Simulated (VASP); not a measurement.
Runs of VASP 6.6.1 on BAs. The structure is that of space group Pm-3m (No. 221), or close to it. The cells are those of the table. 

| level | cell | screening parameter | gap on the mesh (eV) | pressure (GPa) |
| --- | --- | --- | --- | --- |
| PBE-based screened hybrid with 25 % exact exchange | a = 2.934 Å, 2 atoms | 0.3 1/Å | none | -6.1 |
| PBEsol-based global hybrid with 25 % exact exchange | a = 2.934 Å, 2 atoms | - | none | (a) |
| PBE0 | a = 2.875 Å, 2 atoms | - | none | (b) |
| PBE0 | a = 2.934 Å, 2 atoms | - | none | -7.1 |
| PBE-based screened hybrid with 25 % exact exchange | a = 2.883 Å, 2 atoms | 0.3 1/Å | none | -0.3 |

Alike in all rows: task single point; potentials or basis VASP PAW PBE potentials, release 64 (B, As); no spin polarisation; k mesh 5 × 5 × 5; cutoff (eV) 520; smearing fermi-dirac 0.05 eV.

Q: Estimate the missing entries.

A: (a) -9.3; (b) -0.5.

Caveats: all runs use coarse meshes; the PAW data sets were made with another functional, which shifts forces and pressure a little.

A k mesh can miss the band edges, and the runs leave out spin-orbit coupling on As.

A gap of «none» marks levels without a gap at the run's occupations.

Timing: 5 timed runs behind this (inputs of 2 atoms) took 81 s to 1.9 min of wall time each (median 90 s), on one MPI rank of Intel Xeon 6975P-C (Granite Rapids). Launch command: `mpirun -np 1 vasp_std > vasp.out`. The hosts were shared with other jobs, which can slow a run.
